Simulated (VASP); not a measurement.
# HfO2 (Fm-3m) in VASP: single point with LDA

Aim: the single point of HfO2 with LDA.

All numbers are computed with VASP 6.6.1; they aren't measurements. Logs are shortened: lines on timing, memory, paths and dates and some standing lists are left out, and cuts for length are marked.

## Step 1: The cell of the first run

Symmetry: Fm-3m, No. 225, cubic system. Conventional cell: a = 5.001 Å, b = 5.001 Å, c = 5.001 Å, α = 90.00°, β = 90.00°, γ = 90.00°. Within 2.9 Å of Hf (site symmetry m-3m) lie 8 O at 2.17 Å. O (site symmetry -43m) has 4 Hf at 2.17 Å and 6 O at 2.50 Å within 2.9 Å.

## Step 2: Single point, LDA

Contents of INCAR:

```
SYSTEM = HfO2
PREC = Accurate
ENCUT = 600
EDIFF = 1E-6
ISMEAR = 0
SIGMA = 0.02
LREAL = .False.
LASPH = .True.
NELM = 120
ALGO = Normal
ISIF = 2
LWAVE = .False.
LCHARG = .True.
LELF = .True.
LVHAR = .True.
NBANDS = 18
GGA_COMPAT = .False.
```

Contents of KPOINTS:

```
Automatic mesh
0
Gamma
  8 8 8
  0 0 0
```

Contents of POSCAR:

```
HfO2
1.0
    0.0000000000      2.5007494306      2.5007494306
    2.5007494306      0.0000000000      2.5007494306
    2.5007494306      2.5007494306      0.0000000000
Hf O
1 2
Direct
    0.0000000000      0.0000000000      0.0000000000
    0.7500000000      0.7500000000      0.7500000000
    0.2500000000      0.2500000000      0.2500000000
```

Potentials or basis: VASP PAW LDA potentials, release 64 (Hf_pv, O).

Started as:

```bash
> cat potpaw_LDA.64/Hf_pv/POTCAR potpaw_LDA.64/O/POTCAR > POTCAR
> mpirun -np 1 vasp_std > vasp.out
```

OUTCAR:

```text
SYSTEM = HfO2
   PREC = Accurate
   ENCUT = 600
   EDIFF = 1E-6
   ISMEAR = 0
   LREAL = .False.
   LASPH = .True.
   NELM = 120
   ISIF = 2

 ion  position               nearest neighbor table
   1  0.000  0.000  0.000-   2 2.17   2 2.17   2 2.17   2 2.17   3 2.17   3 2.17   3 2.17   3 2.17

   2  0.750  0.750  0.750-   1 2.17   1 2.17   1 2.17   1 2.17
   3  0.250  0.250  0.250-   1 2.17   1 2.17   1 2.17   1 2.17

  LATTYP: Found a face centered cubic cell.
 ALAT       =     5.0014988612

  Lattice vectors:

 A1 = (   0.0000000000,   2.5007494306,   2.5007494306)
 A2 = (   2.5007494306,   0.0000000000,   2.5007494306)
 A3 = (   2.5007494306,   2.5007494306,   0.0000000000)

Analysis of symmetry for initial positions (statically):
=====================================================================
 Subroutine PRICEL returns:
 Original cell was already a primitive cell.

 Routine SETGRP: Setting up the symmetry group for a
 face centered cubic supercell.

 Subroutine GETGRP returns: Found 48 space group operations
 (whereof 48 operations were pure point group operations)
 out of a pool of 48 trial point group operations.

The static configuration has the point symmetry O_h .

Analysis of symmetry for dynamics (positions and initial velocities):
=====================================================================
 Subroutine PRICEL returns:
 Original cell was already a primitive cell.

 Routine SETGRP: Setting up the symmetry group for a
 face centered cubic supercell.

 Subroutine GETGRP returns: Found 48 space group operations
 (whereof 48 operations were pure point group operations)
 out of a pool of 48 trial point group operations.

The dynamic configuration has the point symmetry O_h .

 Subroutine INISYM returns: Found 48 space group operations
 (whereof 48 operations are pure point group operations),
 and found     1 'primitive' translations

----------------------------------------------------------------------------------------

                                     Primitive cell

  volume of cell :      31.2781

  direct lattice vectors                    reciprocal lattice vectors
     0.000000000  2.500749431  2.500749431    -0.199940064  0.199940064  0.199940064
     2.500749431  0.000000000  2.500749431     0.199940064 -0.199940064  0.199940064
     2.500749431  2.500749431  0.000000000     0.199940064  0.199940064 -0.199940064

  length of vectors
     3.536593761  3.536593761  3.536593761     0.346306348  0.346306348  0.346306348

  position of ions in fractional coordinates (direct lattice)
     0.000000000  0.000000000  0.000000000
     0.750000000  0.750000000  0.750000000
     0.250000000  0.250000000  0.250000000

  ion indices of the primitive-cell ions
   primitive index   ion index
                 1           1
                 2           2
                 3           3

----------------------------------------------------------------------------------------

 KPOINTS: Automatic mesh

Automatic generation of k-mesh.
 Grid dimensions read from file:
 generate k-points for:    8    8    8

 Generating k-lattice:

  Cartesian coordinates                     Fractional coordinates (reciprocal lattice)
    -0.024992508  0.024992508  0.024992508     0.125000000  0.000000000  0.000000000
     0.024992508 -0.024992508  0.024992508     0.000000000  0.125000000  0.000000000
     0.024992508  0.024992508 -0.024992508     0.000000000  0.000000000  0.125000000

  Length of vectors
     0.043288294  0.043288294  0.043288294

  Shift w.r.t. Gamma in fractional coordinates (k-lattice)
     0.000000000  0.000000000  0.000000000

 Subroutine IBZKPT returns following result:
 ===========================================

 Found     29 irreducible k-points:

 Following reciprocal coordinates:
            Coordinates               Weight
  0.000000  0.000000  0.000000      1.000000
  0.125000  0.000000  0.000000      8.000000
  0.250000  0.000000  0.000000      8.000000
  0.375000  0.000000  0.000000      8.000000
  0.500000  0.000000  0.000000      4.000000
  0.125000  0.125000  0.000000      6.000000
[... 16 lines left out ...]
  0.500000  0.250000  0.125000     48.000000
 -0.375000  0.250000  0.125000     24.000000
 [... further k-points ...]
   k-points           NKPTS =     29   k-points in BZ     NKDIM =     29   number of bands    NBANDS=     18
   number of dos      NEDOS =    301   number of ions     NIONS =      3
   total plane-waves  NPLWV =  21952
   dimension x,y,z NGX =    28 NGY =   28 NGZ =   28
   dimension x,y,z NGXF=    56 NGYF=   56 NGZF=   56
   ions per type =               1   2
   NGX,Y,Z   is equivalent  to a cutoff of  13.16, 13.16, 13.16 a.u.
   NGXF,Y,Z  is equivalent  to a cutoff of  26.32, 26.32, 26.32 a.u.
 SYSTEM =  HfO2
   PREC   = accura    normal or accurate (medium, high low for compatibility)
   ISTART =      0    job   : 0-new  1-cont  2-samecut
   ICHARG =      2    charge: 1-file 2-atom 10-const
   ISPIN  =      1    spin polarized calculation?
   LNONCOLLINEAR =      F non collinear calculations
   LSORBIT =      F    spin-orbit coupling
   LASPH  =      T    aspherical Exc in radial PAW
   ENCUT  =  600.0 eV  44.10 Ry    6.64 a.u.   7.06  7.06  7.06*2*pi/ulx,y,z
   NELM   =    120;   NELMIN=  2; NELMDL= -5     # of ELM steps
   EDIFF  = 0.1E-05   stopping-criterion for ELM
   LREAL  =      F    real-space projection
   EDIFFG = 0.1E-04   stopping-criterion for IOM
   NSW    =      0    number of steps for IOM
   IBRION =     -1    ionic relax: 0-MD 1-quasi-New 2-CG
   NFREE  =      0    steps in history (QN), initial steepest desc. (CG)
   ISIF   =      2    stress and relaxation
   ISYM   =      2    0-nonsym 1-usesym 2-fastsym
   POTIM  = 0.5000    time-step for ionic-motion
   TEBEG  =    0.0;   TEEND  =   0.0 temperature during run
   PSTRESS=    0.0 pullay stress
   NELECT =      22.0000    total number of electrons
   NUPDOWN=      -1.0000    fix difference up-down
   EMIN   =  10.00;   EMAX   =-10.00  energy-range for DOS
   EFERMI =   0.00;   METHOD = LEGACY
   ISMEAR =     0;   SIGMA  =   0.02  broadening in eV -4-tet -1-fermi 0-gaus
   EFERMI_NEDOS =   21; number of points for ismear=-14 and -15
   IALGO  =     38    algorithm
   IMIX   =      4    mixing-type and parameters
     AMIX     =   0.40;   BMIX     =  1.00
     AMIX_MAG =   1.60;   BMIX_MAG =  1.00
  volume/ion in A,a.u.               =      10.43        70.36
  Fermi-wavevector in a.u.,A,eV,Ry     =   1.455913  2.751277 28.840050  2.119684
  Thomas-Fermi vector in A             =   2.572893
   LORBIT       =      0    0 simple, 1 ext, 2 COOP (PROOUT), +10 PAW based schemes
   GGA     = CA    functional components
   LHFCALC =     F    Hartree Fock is set to
   AEXX    =    0.0000 exact exchange contribution
   IVDW    =     0    specifies the selected vdW correction
   LEPSILON=     F    determine dielectric tensor
   LRPA    =     F    only Hartree local field effects (RPA)
 non-spin polarized calculation
 Gauss-broadening in eV      SIGMA  =   0.02
  energy-cutoff  :      600.00
  volume of cell :       31.28
 maximum number of plane-waves:      1056
   NGX = 15   NGY = 15   NGZ = 15

 number of electron      22.0000000 magnetization

 Free energy of the ion-electron system (eV)
  ---------------------------------------------------
  ext. energy  EPLUGINS =         0.00000000
  ---------------------------------------------------
  free energy    TOTEN  =       -33.07389076 eV

  energy without entropy =      -33.07389076  energy(sigma->0) =      -33.07389076

 E-fermi :   4.5980     XC(G=0): -12.5270

 val. band max:        4.4150766310   @ k =   0.5000   0.5000   0.0000
 cond. band min:       8.1178559256   @ k =   0.5000   0.5000   0.0000
 fundamental gap:      3.7027792947
 Fermi energy:         4.5980231082

 k-point     1 :       0.0000    0.0000    0.0000
  band No.  band energies     occupation
      1     -24.8971      2.00000
      2     -24.8971      2.00000
      3     -24.8971      2.00000
      4     -14.3191      2.00000
      5     -10.9460      2.00000
      6      -1.2496      2.00000
[... 10 lines left out ...]
     17      15.3034      0.00000
     18      17.2704      0.00000

 k-point     2 :       0.1250    0.0000    0.0000
  band No.  band energies     occupation
      1     -24.9827      2.00000
      2     -24.9063      2.00000
      3     -24.9063      2.00000
      4     -14.0805      2.00000
      5     -11.1448      2.00000
      6      -1.0892      2.00000
[... 10 lines left out ...]
     17      15.0054      0.00000
     18      17.2526      0.00000

 k-point     3 :       0.2500    0.0000    0.0000
  band No.  band energies     occupation
      1     -25.1794      2.00000
      2     -24.9283      2.00000
      3     -24.9283      2.00000
      4     -13.5245      2.00000
      5     -11.5276      2.00000
      6      -0.6975      2.00000
[... 10 lines left out ...]
     17      14.4846      0.00000
     18      17.1705      0.00000

 k-point     4 :       0.3750    0.0000    0.0000
  band No.  band energies     occupation
      1     -25.3638      2.00000
      2     -24.9502      2.00000
      3     -24.9502      2.00000
      4     -13.0811      2.00000
      5     -11.6986      2.00000
      6      -0.3186      2.00000
[... 375 lines left out ...]
      4     -13.0353      2.00000
      5     -11.8219      2.00000
      6      -0.6751      2.00000
[... 10 lines left out ...]
     17      14.5619      0.00000
     18      17.2358      0.00000

 k-point    23 :       0.5000    0.2500    0.1250
  band No.  band energies     occupation
      1     -25.3284      2.00000
      2     -25.0875      2.00000
      3     -24.9817      2.00000
      4     -12.6212      2.00000
      5     -11.9565      2.00000
      6      -0.6882      2.00000
[... 10 lines left out ...]
     17      15.3499      0.00000
     18      17.2252      0.00000

 k-point    24 :      -0.3750    0.2500    0.1250
  band No.  band energies     occupation
      1     -25.3635      2.00000
      2     -25.1151      2.00000
      3     -24.9941      2.00000
      4     -12.5535      2.00000
      5     -11.8862      2.00000
      6      -0.6916      2.00000
[... 10 lines left out ...]
     17      15.4378      0.00000
     18      17.2216      0.00000

 [... further k-points ...]
[... 5 lines left out ...]
  --------------------------------------------------------------------------------------
  -------------------------------------------------------------------------------------
  Total       -0.7014949     -0.7014949     -0.7014949      0.0000000      0.0000000     -0.0000000
  in kB      -35.9330924    -35.9330924    -35.9330924      0.0000000      0.0000000     -0.0000000
  external PRESSURE =     -35.9330924 kB  Pullay stress =       0.0000000 kB

 VOLUME and BASIS-vectors are now :
 -----------------------------------------------------------------------------
  energy-cutoff  :      600.00
  volume of cell :       31.28
      direct lattice vectors                 reciprocal lattice vectors
     0.000000000  2.500749431  2.500749431    -0.199940064  0.199940064  0.199940064
     2.500749431  0.000000000  2.500749431     0.199940064 -0.199940064  0.199940064
     2.500749431  2.500749431  0.000000000     0.199940064  0.199940064 -0.199940064

 POSITION                                       TOTAL-FORCE (eV/Angst)
 -----------------------------------------------------------------------------------
      0.00000      0.00000      0.00000         0.000000      0.000000      0.000000
      3.75112      3.75112      3.75112        -0.000000     -0.000000     -0.000000
      1.25037      1.25037      1.25037         0.000000      0.000000      0.000000
 -----------------------------------------------------------------------------------
    total drift:                                0.000000      0.000000      0.000000

  FREE ENERGIE OF THE ION-ELECTRON SYSTEM (eV)
  ---------------------------------------------------
  free  energy   TOTEN  =       -33.0738907569 eV

  energy  without entropy=      -33.0738907569  energy(sigma->0) =      -33.07389076
```

Wall time 32 s (1 thread of Intel Xeon 8481C, shared host); peak memory 0.15 GiB.

What came out:

```yaml
Free_energy: -33.0739 eV
Pressure: -3.6 GPa
Band_gap_on_the_k_mesh: 3.70 eV
```

Caveat: the cell stands under tension; spin-orbit coupling is left out, which moves the levels of the heavy elements.
